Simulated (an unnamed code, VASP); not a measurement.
**AlAs in VASP and in the unnamed code**

```
CELL_PARAMETERS angstrom
0.00000 2.83040 2.83040
2.83040 0.00000 2.83040
2.83040 2.83040 0.00000
ATOMIC_POSITIONS crystal
As 0.75000 0.75000 0.75000
Al 0.00000 0.00000 0.00000
```

Alike in both runs: task single point; functional PBE exchange alone; k mesh 8 × 8 × 8; occupations fermi-dirac, width 0.05 eV; no spin polarisation.

|  | VASP | unnamed code |
| --- | --- | --- |
| version | VASP 6.6.1 | unnamed code |
| potentials or method | VASP PAW PBE potentials, release 64 (As, Al) | unnamed-code PAW |
| plane-wave cutoff (eV) | 500 | 420 |
| valence electrons in the cell | 8 | 18 |

```csv
,VASP,unnamed code,unnamed code less VASP
gap on the k mesh at the Fermi level (eV),1.67,1.68,+0.016
least direct gap on the mesh (eV),2.17,2.16,-0.008
pressure (GPa),10.7,10.3,-0.40
```

VASP's potentials were made for PBE, not for PBE exchange alone. With one functional, cell and mesh, what is left measures potentials, basis and numerics. VASP's potentials hold 8 valence electrons a cell and the unnamed code's 18, so a difference there can come from the potentials and not from the codes.

Time and hardware:

|  | VASP | unnamed code |
| --- | --- | --- |
| wall time | not given | 0.5 s |
| run on | 1 core | 2 threads |
| processor | AMD EPYC 7R13 | Intel Xeon Platinum 8581C (Emerald Rapids) |
| launch command | `mpirun -np 1 vasp_std > vasp.out` | `dft run input.yaml --threads 2 --pin off --max-ram 5120MiB --backend cpu --events-out ev --progress --plain --runs-dir out` |

Each run was timed once on a shared host, so it is rough. A run may also have computed things that aren't shown. The unnamed code was a development build.
